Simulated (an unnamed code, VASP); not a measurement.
**One calculation of ZrGa2S2, two programs**

```
CELL_PARAMETERS angstrom
4.42830 0.00000 0.00000
0.00000 4.42830 0.00000
0.00000 0.00000 6.33551
ATOMIC_POSITIONS crystal
Zr 0.50000 0.50000 0.65544
Ga 0.50000 0.00000 0.81255
Ga 0.00000 0.50000 0.81255
S 0.50000 0.00000 0.40350
S 0.00000 0.50000 0.40350
```

Alike in both runs: task single point; functional PBE; k mesh 4 × 4 × 4; occupations gaussian, width 0.1 eV; no spin polarisation.

|  | VASP | unnamed code |
| --- | --- | --- |
| version | VASP 6.6.1 | unnamed code |
| potentials or method | VASP PAW PBE potentials, release 64 (Zr_sv, Ga_d, S) | scalar-relativistic, plane waves, PAW |
| plane-wave cutoff (eV) | 520 | 420 |
| valence electrons in the cell | 50 | 50 |

The unnamed code gave:

| Quantity | Value |
| --- | --- |
| gap on the k mesh at the Fermi level (eV) | none |
| pressure (GPa) | 9.2 |
| traceless stress, the component that is largest in VASP (GPa) | -8.11 |
| rms of the force components (eV/Å) | 2.587 |

Problem. Estimate VASP's values.

Solution. gap on the k mesh at the Fermi level (eV): none; pressure (GPa): 9.3; traceless stress, the component that is largest in VASP (GPa): -8.21; rms of the force components (eV/Å): 2.605.

Atom by atom the forces differ by 0.018 eV/Å (rms over components). A gap of «none» marks a metal or a gap that the smearing closes. With one functional, cell and mesh, what is left measures potentials, basis and numerics.

Run times:

- unnamed code: 5.2 s of wall time on 1 thread of an Arm Neoverse V2, started by `dft run input.yaml --threads 1 --pin off --max-ram 2560MiB --backend cpu --events-out ev --progress --plain --runs-dir out`.

Each run was timed once on a shared host, so it is rough. A time includes anything else that the run computed. The unnamed code was a development build.
